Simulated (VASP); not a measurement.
Ti:

```
CELL_PARAMETERS angstrom
2.93586 0.00000 0.00000
-1.46793 2.54253 0.00000
0.00000 0.00000 4.64162
ATOMIC_POSITIONS crystal
Ti 0.33333 0.66667 0.25000
Ti 0.66667 0.33333 0.75000
```

Base run:

| Item | Value |
| --- | --- |
| Program | VASP 6.6.1 |
| Functional | r2SCAN |
| Potentials or basis | VASP PAW PBE potentials, release 64 (Ti_sv) |
| Cutoff | 520 eV |
| k mesh | 12 × 12 × 7 |
| Occupations | gaussian, width 0.3 eV |
| Spin | no spin polarisation |

Its results: band gap on the k mesh zero (bands 12 and 13 overlap by 1.26 eV); pressure 0.4 GPa.

After a change of settings the same cell gave: band gap on the k mesh zero (bands 12 and 13 overlap by 1.28 eV); pressure 3.7 GPa. Which change was it?
A. occupations from gaussian, width 0.3 eV to gaussian, width 0.2 eV
B. occupations from gaussian, width 0.3 eV to methfessel-paxton, width 0.01 eV; further incar settings from ALGO = Normal; EDIFF = 1e-07; NBANDS = 19 to ALGO = Normal; EDIFF = 1e-06; NBANDS = 19
C. occupations from gaussian, width 0.3 eV to gaussian, width 1 eV

C.

Caveats: so wide a smearing shifts energies and pressures; the PAW data sets were made with another functional, which shifts forces and pressure a little; the cell stands under pressure (at least some runs).

Time and hardware: 7 timed runs behind this (r2SCAN single point; inputs of 2 atoms) needed 83 s to 2.8 min of wall time each (median 96 s), on one MPI rank of Intel Xeon 8481C. Launch command: `mpirun -np 1 vasp_std > vasp.out`. The hosts were shared, so the times are rough.
